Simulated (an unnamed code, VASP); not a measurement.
## One calculation of Zr5C2, two programs

```
Zr C
1.0
     5.62021    0.00000    0.00000
    -2.81010    4.86724    0.00000
     0.00000    0.00000    5.12650
Zr C
5 2
Direct
  0.50000 0.00000 0.00000
  0.00000 0.50000 0.00000
  0.50000 0.50000 0.00000
  0.33333 0.66667 0.50000
  0.66667 0.33333 0.50000
  0.00000 0.00000 0.63152
  0.00000 0.00000 0.36848
```

Alike in both runs: functional PBE; k mesh 12 × 12 × 8; occupations gaussian, width 0.1 eV; no spin polarisation.

The unnamed code relaxed the structure, and its values are those at the end. VASP's run is a single point on that final structure, the one shown.

|  | VASP | unnamed code |
| --- | --- | --- |
| version | VASP 6.6.1 | unnamed code |
| potentials or method | VASP PAW PBE potentials, release 64 (Zr_sv, C) | scalar-relativistic, plane waves, PAW |
| plane-wave cutoff (eV) | 520 | 420 |
| valence electrons in the cell | 68 | 68 |

```csv
,VASP,unnamed code,unnamed code less VASP
gap on the k mesh at the Fermi level (eV),none,none,-
pressure (GPa),0.1,0.0,-0.09
rms of the force components (eV/Å),0.028,0.003,-0.0250
```

A gap of «none» marks a metal or a gap that the smearing closes.

Run times:

|  | unnamed code | VASP |
| --- | --- | --- |
| wall time | 110 s | not given |
| run on | 1 thread | 1 core |
| processor | AMD EPYC 7R43 (Zen 3) | Intel Xeon Platinum 8488C (Sapphire Rapids) |
| launch command | `dft run input.yaml --threads 1 --pin off --max-ram 2560MiB --backend cpu --events-out ev --progress --plain --runs-dir out` | `mpirun -np 1 vasp_std > vasp.out` |

Each time is that of a single run on a shared host, so it is rough. The unnamed code's time covers its whole relaxation, of 5 steps. The unnamed code was a development build. These times show the scale of the cost.
